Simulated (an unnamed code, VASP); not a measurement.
Two plane-wave programs on SrCdSiS4

Contents of INCAR:

```
PREC = Accurate
ENCUT = 400
EDIFF = 1E-8
ISMEAR = -1
SIGMA = 0.02
LREAL = F
LASPH = T
NELM = 120
ALGO = Normal
ISIF = 2
LWAVE = F
LCHARG = F
GGA = PE
LEFG = T
NBANDS = 63
GGA_COMPAT = F
```

KPOINTS

```
Automatic mesh
0
Gamma
  3 5 5
```

Contents of POSCAR:

```
SrCdSiS4
1.0
   10.2821000000      0.0000000000      0.0000000000
    0.0000000000      5.0775500000      3.1849500000
    0.0000000000     -5.0775500000      3.1849500000
Sr Cd Si S
2 2 2 8
Direct
    0.0000000000      0.0018057550      0.0018057550
    0.5000000000      0.0018057550      0.0018057550
    0.7500000000      0.2740236527      0.6088187190
    0.2500000000      0.6088187190      0.2740236527
    0.7500000000      0.7065911703      0.2712236976
    0.2500000000      0.2712236976      0.7065911703
    0.4180532017      0.4642874547      0.9132238232
    0.5819467983      0.9132238232      0.4642874547
    0.0819467983      0.4642874547      0.9132238232
    0.9180532017      0.9132238232      0.4642874547
    0.7500000000      0.7130085423      0.9136826943
    0.2500000000      0.9136826943      0.7130085423
    0.7500000000      0.3255530290      0.1928044289
    0.2500000000      0.1928044289      0.3255530290
```

Input for the unnamed code:

```yaml
crystal:
  lattice:
    - [10.2821, 0.0, 0.0]
    - [0.0, 5.07755, 3.18495]
    - [0.0, -5.07755, 3.18495]
  atoms:
    - { symbol: Sr, position: [0.0, 0.001805755, 0.001805755] }
    - { symbol: Sr, position: [0.5, 0.001805755, 0.001805755] }
    - { symbol: Cd, position: [0.75, 0.2740236527, 0.608818719] }
    - { symbol: Cd, position: [0.25, 0.608818719, 0.2740236527] }
    - { symbol: Si, position: [0.75, 0.7065911703, 0.2712236976] }
    - { symbol: Si, position: [0.25, 0.2712236976, 0.7065911703] }
    - { symbol: S, position: [0.4180532017, 0.4642874547, 0.9132238232] }
    - { symbol: S, position: [0.5819467983, 0.9132238232, 0.4642874547] }
    - { symbol: S, position: [0.0819467983, 0.4642874547, 0.9132238232] }
    - { symbol: S, position: [0.9180532017, 0.9132238232, 0.4642874547] }
    - { symbol: S, position: [0.75, 0.7130085423, 0.9136826943] }
    - { symbol: S, position: [0.25, 0.9136826943, 0.7130085423] }
    - { symbol: S, position: [0.75, 0.325553029, 0.1928044289] }
    - { symbol: S, position: [0.25, 0.1928044289, 0.325553029] }
kpoints:
  mp_grid: { grid: [3, 5, 5] }
scf:
  occupations: { method: fermi_dirac, width: 0.02 }
  mixing: { preconditioner: kerker_dos }
hamiltonian:
  xc: pbe
  pseudopotentials: { kind: paw }
output:
  forces: true
  stress: true
  populations: true
  efg:
    quadrupole_moments_barn: { Sr: 0.305, S: -0.0694 }
    contact_densities: true
```

Alike in both runs: task electric field gradients; functional PBE; k mesh 3 × 5 × 5; occupations fermi-dirac, width 0.02 eV; no spin polarisation.

|  | VASP | unnamed code |
| --- | --- | --- |
| version | VASP 6.6.1 | unnamed code |
| potentials or method | VASP PAW PBE potentials, release 64 (Sr_sv, Cd, Si, S) | plane-wave PAW, scalar-relativistic |
| plane-wave cutoff (eV) | 400 | 420 |
| valence electrons in the cell | 100 | 116 |

The unnamed code gave:

- gap on the k mesh at the Fermi level (eV): 2.89
- pressure (GPa): 1.5
- traceless stress, the component that is largest in VASP (GPa): 0.07
- rms of the force components (eV/Å): 0.003
- size of Vzz on the site where it differs most (V/Å²): 104.2

**Question.** Estimate VASP's values.

**Answer.** gap on the k mesh at the Fermi level (eV): 2.90; pressure (GPa): 1.4; traceless stress, the component that is largest in VASP (GPa): 0.10; rms of the force components (eV/Å): 0.019; size of Vzz on the site where it differs most (V/Å²): 113.6.

Atom by atom the forces differ by 0.018 eV/Å (rms over components). VASP's potentials hold 100 valence electrons a cell and the unnamed code's 116, so a difference there can come from the potentials and not from the codes.

Time and hardware:

- unnamed code: 72 s of wall time on 1 thread of an Arm Neoverse V2, started by `dft run input.yaml --threads 1 --pin off --max-ram 3072MiB --backend cpu --events-out ev --progress --plain --runs-dir out`.

Each run was timed once on a host shared with other jobs, which can slow it. A run may also have computed things that aren't shown. The unnamed code was a development build.
